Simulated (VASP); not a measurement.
# CoO (P-6m2) in VASP: notebook

Runs on CoO. Level: PBE+U. Tasks: single point.

All numbers are computed with VASP 6.6.1; they aren't measurements. Logs are shortened: lines on timing, memory, paths and dates and some standing lists are left out, and cuts for length are marked.

**1. The cell of the first run**

The structure is hexagonal, space group P-6m2 (No. 187). The conventional cell has a = 2.856 Å, b = 2.856 Å, c = 2.788 Å, α = 90.00°, β = 90.00°, γ = 120.00°. Co (site symmetry -6m2) has 6 O at 2.16 Å and 8 Co at 2.79 to 2.86 Å within 2.9 Å. O (site symmetry -6m2) has 6 Co at 2.16 Å and 8 O at 2.79 to 2.86 Å within 2.9 Å.

**2. Single point, PBE+U, collinear spin, ferromagnetic start**

The input, INCAR:

```
SYSTEM = CoO
ALGO = Normal ; EDIFF = 1E-6
ENCUT = 600 ; GGA = PE
GGA_COMPAT = .False. ; ISIF = 2
ISMEAR = 0 ; ISPIN = 2
LASPH = .True. ; LCHARG = .False.
LDAU = .True. ; LDAUJ = 0.7 0
LDAUL = 2 -1 ; LDAUPRINT = 1
LDAUTYPE = 1 ; LDAUU = 7 0
LMAXMIX = 4 ; LORBIT = 11
LREAL = .False. ; LWAVE = .False.
MAGMOM = 2.92 0.14 ; NBANDS = 18
NELM = 200 ; PREC = Accurate
SIGMA = 0.05
```

The input, KPOINTS:

```
k-points
0
Gamma
  8 8 7
  0 0 0
```

The input, POSCAR:

```
CoO
1.0
    2.8562992300      0.0000000000      0.0000000000
   -1.4281496100      2.4736276900      0.0000000000
    0.0000000000      0.0000000000      2.7876065300
Co O
1 1
Direct
    0.0000000000      0.0000000000      0.0000000000
    0.6666666667      0.3333333333      0.5000000000
```

Potentials or basis: VASP PAW PBE potentials, release 64 (Co, O).

Command:

```sh
$ cat potpaw_PBE.64/Co/POTCAR potpaw_PBE.64/O/POTCAR > POTCAR
$ mpirun -np 1 vasp_std > vasp.out
```

OUTCAR:

```text
SYSTEM = CoO
   EDIFF = 1E-6
   ENCUT = 600
   GGA = PE
   ISIF = 2
   ISMEAR = 0
   ISPIN = 2
   LASPH = .True.
   LORBIT = 11
   LREAL = .False.
   NELM = 200
   PREC = Accurate

 ion  position               nearest neighbor table
   1  0.000  0.000  0.000-   2 2.16   2 2.16   2 2.16   2 2.16   2 2.16   2 2.16
   2  0.667  0.333  0.500-   1 2.16   1 2.16   1 2.16   1 2.16   1 2.16   1 2.16

  LATTYP: Found a hexagonal cell.
 ALAT       =     2.8562992300
 C/A-ratio  =     0.9759504539

  Lattice vectors:

 A1 = (   2.8562992300,   0.0000000000,   0.0000000000)
 A2 = (  -1.4281496100,   2.4736276900,   0.0000000000)
 A3 = (   0.0000000000,   0.0000000000,   2.7876065300)

Analysis of symmetry for initial positions (statically):
=====================================================================
 Subroutine PRICEL returns:
 Original cell was already a primitive cell.

 Routine SETGRP: Setting up the symmetry group for a
 hexagonal supercell.

 Subroutine GETGRP returns: Found 12 space group operations
 (whereof 12 operations were pure point group operations)
 out of a pool of 24 trial point group operations.

The static configuration has the point symmetry D_3h.

Analysis of symmetry for dynamics (positions and initial velocities):
=====================================================================
 Subroutine PRICEL returns:
 Original cell was already a primitive cell.

 Routine SETGRP: Setting up the symmetry group for a
 hexagonal supercell.

 Subroutine GETGRP returns: Found 12 space group operations
 (whereof 12 operations were pure point group operations)
 out of a pool of 24 trial point group operations.

The dynamic configuration has the point symmetry D_3h.

Analysis of structural, dynamic, and magnetic symmetry:
=====================================================================
 Subroutine PRICEL returns:
 Original cell was already a primitive cell.

 Routine SETGRP: Setting up the symmetry group for a
 hexagonal supercell.

 Subroutine GETGRP returns: Found 12 space group operations
 (whereof 12 operations were pure point group operations)
 out of a pool of 24 trial point group operations.

The overall configuration has the point symmetry D_3h.

 Subroutine INISYM returns: Found 12 space group operations
 (whereof 12 operations are pure point group operations),
 and found     1 'primitive' translations

----------------------------------------------------------------------------------------

                                     Primitive cell

  volume of cell :      19.6956

  direct lattice vectors                    reciprocal lattice vectors
     2.856299230  0.000000000  0.000000000     0.350103375  0.202132277  0.000000000
    -1.428149610  2.473627690  0.000000000     0.000000000  0.404264556  0.000000000
     0.000000000  0.000000000  2.787606530     0.000000000  0.000000000  0.358730685

  length of vectors
     2.856299230  2.856299224  2.787606530     0.404264555  0.404264556  0.358730685

  position of ions in fractional coordinates (direct lattice)
     0.000000000  0.000000000  0.000000000
     0.666666667  0.333333333  0.500000000

  ion indices of the primitive-cell ions
   primitive index   ion index
                 1           1
                 2           2

----------------------------------------------------------------------------------------

 KPOINTS: k-points

Automatic generation of k-mesh.
 Grid dimensions read from file:
 generate k-points for:    8    8    7

 Generating k-lattice:

  Cartesian coordinates                     Fractional coordinates (reciprocal lattice)
     0.043762922  0.025266535  0.000000000     0.125000000  0.000000000  0.000000000
     0.000000000  0.050533070  0.000000000     0.000000000  0.125000000  0.000000000
     0.000000000  0.000000000  0.051247241     0.000000000  0.000000000  0.142857143

  Length of vectors
     0.050533069  0.050533070  0.051247241

  Shift w.r.t. Gamma in fractional coordinates (k-lattice)
     0.000000000  0.000000000  0.000000000

 Subroutine IBZKPT returns following result:
 ===========================================

 Found     40 irreducible k-points:

 Following reciprocal coordinates:
            Coordinates               Weight
  0.000000  0.000000  0.000000      1.000000
  0.125000  0.000000  0.000000      6.000000
  0.250000  0.000000  0.000000      6.000000
  0.375000  0.000000  0.000000      6.000000
  0.500000  0.000000  0.000000      3.000000
  0.125000  0.125000  0.000000      6.000000
[... 16 lines left out ...]
  0.250000  0.000000  0.285714     12.000000
  0.375000  0.000000  0.285714     12.000000
 [... further k-points ...]
   k-points           NKPTS =     40   k-points in BZ     NKDIM =     40   number of bands    NBANDS=     18
   number of dos      NEDOS =    301   number of ions     NIONS =      2
   total plane-waves  NPLWV =  13824
   dimension x,y,z NGX =    24 NGY =   24 NGZ =   24
[... 82 lines left out ...]
  o =  0.5264  v =  0.0000  0.0000  0.0000  0.0000  0.0000  0.9929 -0.0000  0.0000 -0.0000  0.1193      0.0000  0.0000  0.0000  0.0000  0.0000  0.0000  0.0000  0.0000  0.0000  0.0000
  o =  0.9735  v =  0.0000  0.0000  1.0000  0.0000  0.0000  0.0000  0.0000  0.0000  0.0000  0.0000      0.0000  0.0000  0.0000  0.0000  0.0000  0.0000  0.0000  0.0000  0.0000  0.0000
  o =  0.9740  v =  0.0000  0.0000  0.0000  0.0000  0.0000 -0.0000  0.0000  1.0000  0.0000 -0.0000      0.0000  0.0000  0.0000  0.0000  0.0000  0.0000  0.0000  0.0000  0.0000  0.0000
  o =  0.9810  v = -0.5276  0.0000 -0.0000 -0.0000  0.8495  0.0000  0.0000  0.0000  0.0000  0.0000      0.0000  0.0000  0.0000  0.0000  0.0000  0.0000  0.0000  0.0000  0.0000  0.0000
  o =  0.9810  v =  0.8495  0.0000 -0.0000 -0.0000  0.5276  0.0000  0.0000  0.0000  0.0000  0.0000      0.0000  0.0000  0.0000  0.0000  0.0000  0.0000  0.0000  0.0000  0.0000  0.0000
  o =  1.0128  v =  0.0000  0.9010 -0.0000 -0.4337 -0.0000  0.0000  0.0000  0.0000  0.0000  0.0000      0.0000  0.0000  0.0000  0.0000  0.0000  0.0000  0.0000  0.0000  0.0000  0.0000
  o =  1.0128  v =  0.0000  0.4337 -0.0000  0.9010 -0.0000  0.0000  0.0000  0.0000  0.0000  0.0000      0.0000  0.0000  0.0000  0.0000  0.0000  0.0000  0.0000  0.0000  0.0000  0.0000

 number of electron      15.0000006 magnetization       2.9998781

 Free energy of the ion-electron system (eV)
  ---------------------------------------------------
  ext. energy  EPLUGINS =         0.00000000
  ---------------------------------------------------
  free energy    TOTEN  =       -10.24578118 eV

  energy without entropy =      -10.24420690  energy(sigma->0) =      -10.24499404

 E-fermi :   7.1098     XC(G=0): -12.2778

 val. band max:        7.1066965623   @ k =   0.2500   0.0000   0.0000
 cond. band min:       7.1146557469   @ k =   0.1250   0.1250   0.2857
 fundamental gap:      0.0079591846
 Fermi energy:         7.1098019472

 spin component 1

 k-point     1 :       0.0000    0.0000    0.0000
  band No.  band energies     occupation
      1     -12.1050      1.00000
      2       0.5514      1.00000
      3       0.5514      1.00000
      4       0.8191      1.00000
      5       0.8191      1.00000
      6       1.1961      1.00000
[... 10 lines left out ...]
     17      31.0563      0.00000
     18      36.8392      0.00000
[... 463 lines left out ...]
 k-point    24 :       0.3750    0.0000    0.2857
  band No.  band energies     occupation
      1     -10.8957      1.00000
      2      -0.7735      1.00000
      3      -0.0409      1.00000
      4       0.6537      1.00000
      5       1.6995      1.00000
      6       1.7506      1.00000
[... 10 lines left out ...]
     17      35.8092      0.00000
     18      38.2370      0.00000

 [... further k-points ...]

 spin component 2

 k-point     1 :       0.0000    0.0000    0.0000
  band No.  band energies     occupation
      1     -11.7131      1.00000
      2       1.8365      1.00000
      3       4.1663      1.00000
      4       4.1663      1.00000
      5       4.8684      1.00000
      6       8.1373      0.00000
[... 10 lines left out ...]
     17      33.7486      0.00000
     18      38.1752      0.00000
[... 463 lines left out ...]
 k-point    24 :       0.3750    0.0000    0.2857
  band No.  band energies     occupation
      1     -10.3156      1.00000
      2       1.7152      1.00000
      3       2.0844      1.00000
      4       3.8878      1.00000
      5       4.6507      1.00000
      6       6.7179      1.00000
[... 10 lines left out ...]
     17      36.2459      0.00000
     18      41.2701      0.00000

 [... further k-points ...]
[... 5 lines left out ...]
  --------------------------------------------------------------------------------------
  -------------------------------------------------------------------------------------
  Total       -0.2310440     -0.2310440     -1.5713563     -0.0000000     -0.0000000     -0.0000000
  in kB      -18.7947156    -18.7947155   -127.8249857     -0.0000000     -0.0000000     -0.0000000
  external PRESSURE =     -55.1381389 kB  Pullay stress =       0.0000000 kB

 VOLUME and BASIS-vectors are now :
 -----------------------------------------------------------------------------
  energy-cutoff  :      600.00
  volume of cell :       19.70
      direct lattice vectors                 reciprocal lattice vectors
     2.856299230  0.000000000  0.000000000     0.350103375  0.202132277  0.000000000
    -1.428149610  2.473627690  0.000000000     0.000000000  0.404264556  0.000000000
     0.000000000  0.000000000  2.787606530     0.000000000  0.000000000  0.358730685

 POSITION                                       TOTAL-FORCE (eV/Angst)
 -----------------------------------------------------------------------------------
      0.00000      0.00000      0.00000        -0.000000     -0.000000      0.000000
      1.42815      0.82454      1.39380         0.000000      0.000000      0.000000
 -----------------------------------------------------------------------------------
    total drift:                               -0.000000      0.000000      0.000000

  FREE ENERGIE OF THE ION-ELECTRON SYSTEM (eV)
  ---------------------------------------------------
  free  energy   TOTEN  =       -10.2457811813 eV

  energy  without entropy=      -10.2442068954  energy(sigma->0) =      -10.24499404

 total charge

# of ion       s       p       d       tot
------------------------------------------
    1        0.304   0.367   7.129   7.800
    2        1.554   3.427   0.000   4.981
--------------------------------------------------
tot          1.858   3.794   7.129  12.781

 magnetization (x)

# of ion       s       p       d       tot
------------------------------------------
    1        0.011   0.009   2.765   2.785
    2        0.016   0.209   0.000   0.225
--------------------------------------------------
tot          0.027   0.218   2.765   3.009
```

It took 24 s on 1 thread of Intel Xeon 8481C, shared host; peak memory 0.17 GiB.

Results:

```
Free energy                                           : -10.2458 eV
Pressure                                              : -5.5 GPa
Band gap on the k mesh                                : zero (filled and empty bands overlap)
Net moment                                            : 3.00 μB per cell
Site moments                                          : Co +2.79; O +0.23 μB
Valence electrons inside the program's atomic spheres : Co 7.80; O 4.98
```

Levels at points of the mesh, in eV from the Fermi level:
Spin up:
```tsv
k point	band 6	band 7	band 8	band 9	band 10	band 11	band 12	band 13
(0.00, 0.00, 0.00)	-5.91	-2.65	-1.07	-1.07	1.02	13.79	16.18	16.18
(0.50, 0.00, 0.00)	-5.32	-3.74	-2.57	-1.01	5.77	8.89	13.85	16.95
```
Spin down:
```
           k point  band 4  band 5  band 6  band 7  band 8  band 9
(0.00, 0.00, 0.00)   -2.94   -2.24    1.03    1.03    1.50    3.80
(0.50, 0.00, 0.00)   -2.40   -2.34   -0.44    0.37    3.59    4.45
```

Eigenvalues of the final occupation matrices:
| site | spin | trace | eigenvalues |
| --- | --- | --- | --- |
| site 1 d | 1 | 4.96 | 0.97 0.98 0.98 1.01 1.01 |
| site 1 d | 2 | 2.19 | 0.08 0.08 0.53 0.53 0.97 |

Caveat: the stress differs along the axes, from -13 to -2 GPa; a cell with one magnetic atom can't hold antiferromagnetic order, which such compounds often take. The state reached can hang on the start; a lower one may exist.

**3. Single point, PBE+U, collinear spin**

The input, INCAR:

```
  PREC = Accurate
  ENCUT = 600
  EDIFF = 1E-6
  ISMEAR = 0
  SIGMA = 0.05
  LREAL = F
  LASPH = T
  NELM = 200
  ALGO = Normal
  ISIF = 2
  LWAVE = F
  LCHARG = F
  ISPIN = 2
  MAGMOM = 1.06 -0.1
  LORBIT = 11
  LMAXMIX = 4
  LDAU = T
  LDAUTYPE = 1
  LDAUL = 2 -1
  LDAUU = 7 0
  LDAUJ = 0.7 0
  LDAUPRINT = 1
  GGA = PE
  NBANDS = 18
  GGA_COMPAT = F
```

The input, KPOINTS:

```
regular mesh
0
Gamma
  8 8 7
```

POSCAR is that of step 2.

Potentials or basis: VASP PAW PBE potentials, release 64 (Co, O).

Command:

```sh
$ cat potpaw_PBE.64/Co/POTCAR potpaw_PBE.64/O/POTCAR > POTCAR
$ mpirun -np 1 vasp_std > vasp.out
```

Run time: 18 s. Hardware: 1 thread of Intel Xeon 8481C, shared host; peak memory 0.16 GiB.

The run converged. Its results:

| Property | Result |
| --- | --- |
| Free energy | -10.2458 eV |
| Pressure | -5.6 GPa |
| Band gap on the k mesh | zero (filled and empty bands overlap) |
| Net moment | 3.00 μB per cell |
| Site moments | Co +2.79; O +0.23 μB |
| Valence electrons inside the program's atomic spheres | Co 7.80; O 4.98 |

Stress tensor (GPa, compression positive):
```
 -1.96   0.00   0.00
  0.00  -1.96   0.00
  0.00   0.00 -12.87
```

Levels at points of the mesh, in eV from the Fermi level:
Spin up:
```tsv
k point	band 6	band 7	band 8	band 9	band 10	band 11	band 12	band 13
(0.00, 0.00, 0.00)	-5.91	-2.65	-1.07	-1.07	1.02	13.79	16.18	16.18
(0.50, 0.00, 0.00)	-5.32	-3.74	-2.57	-1.01	5.77	8.89	13.85	16.95
```
Spin down:
```tsv
k point	band 3	band 4	band 5	band 6	band 7	band 8	band 9	band 10
(0.00, 0.00, 0.00)	-2.94	-2.94	-2.24	1.03	1.03	1.50	3.80	3.80
(0.50, 0.00, 0.00)	-4.11	-2.40	-2.34	-0.44	0.37	3.59	4.45	6.16
```

Eigenvalues of the final occupation matrices:
```csv
site,spin,trace,eigenvalues
site 1 d,1,4.96,0.97 0.98 0.98 1.01 1.01
site 1 d,2,2.19,0.08 0.08 0.53 0.53 0.97
```

Caveat: the stress differs along the axes, from -13 to -2 GPa; a cell with one magnetic atom can't hold antiferromagnetic order, which such compounds often take.

**4. Single point, PBE+U, collinear spin, ferromagnetic start**

The input, INCAR:

```
SYSTEM = CoO
PREC = Accurate
ENCUT = 600
EDIFF = 1E-6
ISMEAR = 0
SIGMA = 0.05
LREAL = .False.
LASPH = .True.
NELM = 200
ALGO = Normal
ISIF = 2
LWAVE = .False.
LCHARG = .False.
ISPIN = 2
MAGMOM = 0.96 0.08
LORBIT = 11
LMAXMIX = 4
LDAU = .True.
LDAUTYPE = 1
LDAUL = 2 -1
LDAUU = 7 0
LDAUJ = 0.7 0
LDAUPRINT = 1
GGA = PE
NBANDS = 18
GGA_COMPAT = .False.
```

The input, KPOINTS:

```
Automatic mesh
0
Gamma
  8 8 7
  0 0 0
```

POSCAR is that of step 3.

Command:

```sh
$ cat potpaw_PBE.64/Co/POTCAR potpaw_PBE.64/O/POTCAR > POTCAR
$ mpirun -np 1 vasp_std > vasp.out
```

Wall time 24 s (1 thread of Intel Xeon 8481C, shared host); peak memory 0.16 GiB.

Results (log left out):

```yaml
Free_energy: -10.2458 eV
Pressure: -5.6 GPa
Band_gap_on_the_k_mesh: zero (filled and empty bands overlap)
Net_moment: 3.00 μB per cell
Site_moments: Co +2.79; O +0.23 μB
Valence_electrons_inside_the_program's_atomic_spheres: Co 7.80; O 4.98
```

Stress tensor (GPa, compression positive):
```
 -1.95   0.00   0.00
  0.00  -1.95   0.00
  0.00   0.00 -12.87
```

Levels at points of the mesh, in eV from the Fermi level:
Spin up:
```csv
k point,band 6,band 7,band 8,band 9,band 10,band 11,band 12,band 13
"(0.00, 0.00, 0.00)",-5.91,-2.65,-1.07,-1.07,1.02,13.79,16.18,16.18
"(0.50, 0.00, 0.00)",-5.32,-3.74,-2.57,-1.01,5.77,8.89,13.85,16.95
```
Spin down:
| k point | band 3 | band 4 | band 5 | band 6 | band 7 | band 8 | band 9 | band 10 |
| --- | --- | --- | --- | --- | --- | --- | --- | --- |
| (0.00, 0.00, 0.00) | -2.94 | -2.94 | -2.24 | 1.03 | 1.03 | 1.50 | 3.80 | 3.80 |
| (0.50, 0.00, 0.00) | -4.11 | -2.40 | -2.34 | -0.44 | 0.37 | 3.59 | 4.45 | 6.16 |

Eigenvalues of the final occupation matrices:
```csv
site,spin,trace,eigenvalues
site 1 d,1,4.96,0.97 0.98 0.98 1.01 1.01
site 1 d,2,2.19,0.08 0.08 0.53 0.53 0.97
```

Caveat: the stress differs along the axes, from -13 to -2 GPa; a cell with one magnetic atom can't hold antiferromagnetic order, which such compounds often take. The state reached can hang on the start; a lower one may exist.

**5. Single point, PBE+U, collinear spin, ferromagnetic start**

The input, INCAR:

```
SYSTEM = CoO
  ALGO = Normal
  EDIFF = 1E-6
  ENCUT = 600
  GGA = PE
  GGA_COMPAT = .FALSE.
  ISIF = 2
  ISMEAR = 0
  ISPIN = 2
  LASPH = .TRUE.
  LCHARG = .FALSE.
  LDAU = .TRUE.
  LDAUJ = 0.7 0
  LDAUL = 2 -1
  LDAUPRINT = 1
  LDAUTYPE = 1
  LDAUU = 7 0
  LMAXMIX = 4
  LORBIT = 11
  LREAL = .FALSE.
  LWAVE = .FALSE.
  MAGMOM = 2.92 0.18
  NBANDS = 18
  NELM = 200
  PREC = Accurate
  SIGMA = 0.05
```

The input, KPOINTS:

```
k-points
0
G
  8 8 7
  0 0 0
```

POSCAR is that of step 4.

Command:

```sh
$ cat potpaw_PBE.64/Co/POTCAR potpaw_PBE.64/O/POTCAR > POTCAR
$ mpirun -np 1 vasp_std > vasp.out
```

Wall time 26 s (1 thread of Intel Xeon 8481C, shared host); peak memory 0.16 GiB.

The run converged. Its results:

* Free energy: -10.2458 eV
* Pressure: -5.5 GPa
* Band gap on the k mesh: zero (filled and empty bands overlap)
* Net moment: 3.00 μB per cell
* Site moments: Co +2.79; O +0.23 μB
* Valence electrons inside the program's atomic spheres: Co 7.80; O 4.98

Stress tensor (GPa, compression positive):
```
 -1.88   0.00   0.00
  0.00  -1.88   0.00
  0.00   0.00 -12.78
```

Levels at points of the mesh, in eV from the Fermi level:
Spin up:
```tsv
k point	band 6	band 7	band 8	band 9	band 10	band 11	band 12	band 13
(0.00, 0.00, 0.00)	-5.91	-2.65	-1.07	-1.07	1.02	13.79	16.18	16.18
(0.50, 0.00, 0.00)	-5.32	-3.74	-2.57	-1.01	5.77	8.89	13.85	16.95
```
Spin down:
```
           k point  band 4  band 5  band 6  band 7  band 8  band 9
(0.00, 0.00, 0.00)   -2.94   -2.24    1.03    1.03    1.50    3.80
(0.50, 0.00, 0.00)   -2.40   -2.34   -0.44    0.37    3.59    4.45
```

Eigenvalues of the final occupation matrices:
```tsv
site	spin	trace	eigenvalues
site 1 d	1	4.96	0.97 0.98 0.98 1.01 1.01
site 1 d	2	2.19	0.08 0.08 0.53 0.53 0.97
```

Caveat: the stress differs along the axes, from -13 to -2 GPa; a cell with one magnetic atom can't hold antiferromagnetic order, which such compounds often take. The state reached can hang on the start; a lower one may exist.
